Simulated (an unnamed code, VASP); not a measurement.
**One calculation of GaN, two programs**

```
Ga N
1.0
     3.04140    0.00000    0.00000
    -1.52070    2.63393    0.00000
     0.00000    0.00000    5.13831
Ga N
2 2
Direct
  0.33333 0.66667 0.99930
  0.66667 0.33333 0.49930
  0.33333 0.66667 0.37570
  0.66667 0.33333 0.87570
```

Alike in both runs: task single point; functional LDA; k mesh 12 × 12 × 6; occupations gaussian, width 0.05 eV; no spin polarisation.

|  | VASP | unnamed code |
| --- | --- | --- |
| version | VASP 6.6.1 | unnamed code |
| potentials or method | VASP PAW LDA potentials, release 64 (Ga_d, N) | scalar-relativistic, plane waves, PAW |
| plane-wave cutoff (eV) | 520 | 520 |
| valence electrons in the cell | 36 | 36 |

|  | VASP | unnamed code | unnamed code less VASP |
| --- | --- | --- | --- |
| gap on the k mesh at the Fermi level (eV) | 2.48 | 2.46 | -0.011 |
| least direct gap on the mesh (eV) | 2.48 | 2.46 | -0.011 |
| pressure (GPa) | 18.8 | 17.3 | -1.47 |
| traceless stress, the component that is largest in VASP (GPa) | -12.05 | -11.86 | +0.192 |
| rms of the force components (eV/Å) | 0.314 | 0.303 | -0.0111 |

LDA's correlation is that of Perdew and Zunger in VASP and of Perdew and Wang (1992) in the unnamed code. Atom by atom the forces differ by 0.011 eV/Å (rms over components).

Cost of the runs:

- unnamed code: 19 s of wall time on 1 thread of an Arm Neoverse N1, started by `dft run input.yaml --threads 1 --pin off --max-ram 2048MiB --backend cpu --events-out ev --progress --plain --runs-dir out`.

Each run was timed once on a host shared with other jobs, which can slow it. A time includes anything else that the run computed. The unnamed code was a development build.
